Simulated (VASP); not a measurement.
Set up this calculation in VASP 6.6.1, as the native input.

```yaml
Task: single point
Functional: PBE
Potentials_or_basis: VASP PAW PBE potentials, release 64 (Lu, Al, N)
Cutoff: 600 eV
k_mesh: 4 × 4 × 4
Occupations: gaussian, width 0.15 eV
Spin: no spin polarisation
Dipole_correction: no
Further_INCAR_settings: ALGO = Normal; EDIFF = 1e-06; NBANDS = 37
```

The structure of LuAl3N4 lies in POSCAR:

```
LuAl3N4
1.0
    1.5138533691      0.8740236501      9.8371139955
   -1.5138533691      0.8740236501      9.8371139955
    0.0000000000     -1.7480473003      9.8371139955
Lu Al N
1 3 4
Direct
    0.0000000000      0.0000000000      0.0000000000
    0.7541510521      0.7541510521      0.7541510521
    0.5000000000      0.5000000000      0.5000000000
    0.2458489479      0.2458489479      0.2458489479
    0.8728092711      0.8728092711      0.8728092711
    0.6173504466      0.6173504466      0.6173504466
    0.3826495534      0.3826495534      0.3826495534
    0.1271907289      0.1271907289      0.1271907289
```

The cell was generated, and may not be a known phase.

One way to write it, as run:

INCAR

```
ALGO = Normal
EDIFF = 1E-6
ENCUT = 600
GGA = PE
GGA_COMPAT = F
ISIF = 2
ISMEAR = 0
LASPH = T
LCHARG = T
LELF = T
LREAL = F
LVHAR = T
LWAVE = F
NBANDS = 37
NELM = 120
PREC = Accurate
SIGMA = 0.15
```

KPOINTS

```
k-points
0
Gamma
  4 4 4
```

Potentials or basis: VASP PAW PBE potentials, release 64 (Lu, Al, N).

Launch:

```sh
$ cat potpaw_PBE.64/Lu/POTCAR potpaw_PBE.64/Al/POTCAR potpaw_PBE.64/N/POTCAR > POTCAR
$ mpirun -np 1 vasp_std > vasp.out
```

It gave:

```json
{"Pressure": "-0.1 GPa", "Largest force": "0.096 eV/Å", "Band gap on the k mesh": "0.82 eV (least direct gap 2.07 eV)"}
```

Caveat: the k points lie up to 0.60 Å⁻¹ apart; spin-orbit coupling is left out, which moves the levels of the heavy elements.

Run time: 8.3 min on 1 thread of Intel(R) Xeon(R) Processor (Emerald Rapids), with other jobs on the host, peak memory 1 GiB.
